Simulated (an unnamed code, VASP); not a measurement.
One calculation of AlH2, two programs

File INCAR:

```
SYSTEM = AlH2
  PREC = Accurate
  ENCUT = 600
  EDIFF = 1E-6
  ISMEAR = 0
  SIGMA = 0.1
  LREAL = .FALSE.
  LASPH = .TRUE.
  NELM = 80
  ALGO = Normal
  ISIF = 3
  LWAVE = .FALSE.
  LCHARG = .FALSE.
  GGA = PE
  IBRION = 2
  NSW = 90
  EDIFFG = -0.04
```

File KPOINTS:

```
regular mesh
0
G
  6 6 6
  0 0 0
```

Contents of POSCAR:

```
AlH2
1.0
    2.1177087200     -2.3327764000      0.0000000000
    2.1177087200      2.3327764000      0.0000000000
    0.0000000000      0.0000000000      3.0754052800
Al H
1 2
Direct
    0.0000000000      0.0000000000      0.5000000000
    0.0000000000      0.5000000000      0.0000000000
    0.5000000000      0.0000000000      0.0000000000
```

Input for the unnamed code:

```yaml
crystal:
  lattice:
    - [2.11770872, -2.3327764, 0.0]
    - [2.11770872, 2.3327764, 0.0]
    - [0.0, 0.0, 3.07540528]
  atoms:
    - { symbol: Al, position: [0.0, 0.0, 0.5] }
    - { symbol: H, position: [0.0, 0.5, 0.0] }
    - { symbol: H, position: [0.5, 0.0, 0.0] }
basis:
  ecutwfc: 420
kpoints:
  mp_grid: { grid: [6, 6, 6] }
hamiltonian:
  xc: pbe
scf:
  occupations: { method: gaussian, width: 0.1 }
  lower_state_search: "off"
output:
  forces: true
  stress: true
  eigenvalues: true
relax:
  adjacent_minimum: "off"
  f_tol: 0.04
  max_steps: 70
  cell: { stress_tol: 0.4 }
```

Alike in both runs: task relaxation of cell and atoms; functional PBE; k mesh 6 × 6 × 6; occupations gaussian, width 0.1 eV; no spin polarisation.

|  | VASP | unnamed code |
| --- | --- | --- |
| version | VASP 6.6.1 | unnamed code |
| potentials or method | VASP PAW PBE potentials, release 64 (Al, H), cutoff 600 eV | scalar-relativistic, plane waves, PAW |
| valence electrons in the cell | 5 | 5 |

The unnamed code gave:

* gap on the k mesh at the Fermi level, each at its own relaxed structure (eV): none
* relaxed volume (Å³/atom): 8.11
* relaxed length of the cell vector where the two differ most in proportion (Å): 2.709

Task: Estimate VASP's values.

Result: gap on the k mesh at the Fermi level, each at its own relaxed structure (eV): none; relaxed volume (Å³/atom): 8.11; relaxed length of the cell vector where the two differ most in proportion (Å): 2.710.

A gap of «none» marks a metal or a gap that the smearing closes.

Noted on VASP's run: the volume moved by over 15 %.

Run times:

- unnamed code: 6 s of wall time on 1 thread of an Arm Neoverse V2, started by `dft run input.yaml --threads 1 --pin off --max-ram 2560MiB --backend cpu --events-out ev --progress --plain --runs-dir out`.

Each time is that of a single run on a shared host, so it is rough. The unnamed code's time covers its whole relaxation, of 8 steps. The unnamed code was a development build. These times show the scale of the cost.
